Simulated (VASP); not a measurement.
Runs of VASP 6.6.1 on SnTe (rocksalt type). The structure is that of space group Fm-3m (No. 225), or close to it. The cells are those of the table. 

```tsv
cell	pressure (GPa)
a = 3.800 Å, angles 60.0°, 2 atoms	60.5
a = 3.612 Å, angles 60.0°, 2 atoms	(a)
a = 4.319 Å, angles 60.0°, 2 atoms	3.6
a = 3.952 Å, angles 60.0°, 2 atoms	34.2
```

Alike in all rows: task single point; level LDA; potentials or basis VASP PAW LDA potentials, release 64 (Sn_d, Te); no spin polarisation; k mesh 13 × 13 × 13; cutoff (eV) 500; smearing fermi-dirac 0.08 eV.

Fill in the values left out.

(a) 116.4.

Caveats: the cell stands under pressure.

Timing: 4 timed runs behind this (LDA single point; inputs of 2 atoms) needed 27 to 43 s of wall time each, on one MPI rank of Intel Xeon (Emerald Rapids) or Intel Xeon 8481C. The hosts were shared with other jobs, which can slow a run.
